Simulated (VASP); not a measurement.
Here is a VASP 6.6.1 calculation.

File INCAR:

```
ALGO     = Fast           # electronic algorithm
EDIFF    = 1E-6           # SCF threshold, eV
ENCUT    = 520            # plane-wave cutoff, eV
GGA      = PE             # functional
ISIF     = 2              # what is computed and relaxed
ISMEAR   = 0              # smearing method
LASPH    = T              # aspherical terms in the spheres
LCHARG   = F              # write CHGCAR
LREAL    = F              # projectors in reciprocal space
LWAVE    = F              # write WAVECAR
NBANDS   = 21             # bands
NELM     = 100            # most SCF steps
PREC     = Accurate       # precision mode
SIGMA    = 0.1            # smearing width, eV
```

KPOINTS

```
k-points
0
Gamma
  8 8 8
```

POSCAR

```
Sn
1.0
   -2.8024334776      2.8024334776      1.5474817147
    2.8024334776     -2.8024334776      1.5474817147
    2.8024334776      2.8024334776     -1.5474817147
Sn
2
Direct
    0.0000000000      0.0000000000      0.0000000000
    0.7500000000      0.2500000000      0.5000000000
```

Potentials or basis: VASP PAW PBE potentials, release 64 (Sn_d).

Command:

```bash
$ cat potpaw_PBE.64/Sn_d/POTCAR > POTCAR
$ mpirun -np 1 vasp_std > vasp.out
```

Predict the band gap on the k mesh.

zero (bands 14 and 15 overlap by 4.29 eV).

Predict the pressure.

10.8 GPa.

Stress tensor (GPa, compression positive):
```
10.74  0.00  0.00
 0.00 10.74  0.00
 0.00  0.00 10.85
```

Caveat: the cell stands under pressure; spin-orbit coupling is left out, which moves the levels of the heavy elements.

Timing: the PBE single point behind this (2 atoms in its input) needed 80 s of wall time on one MPI rank of Intel Xeon 8259CL. The host was shared with other jobs, which can slow a run.
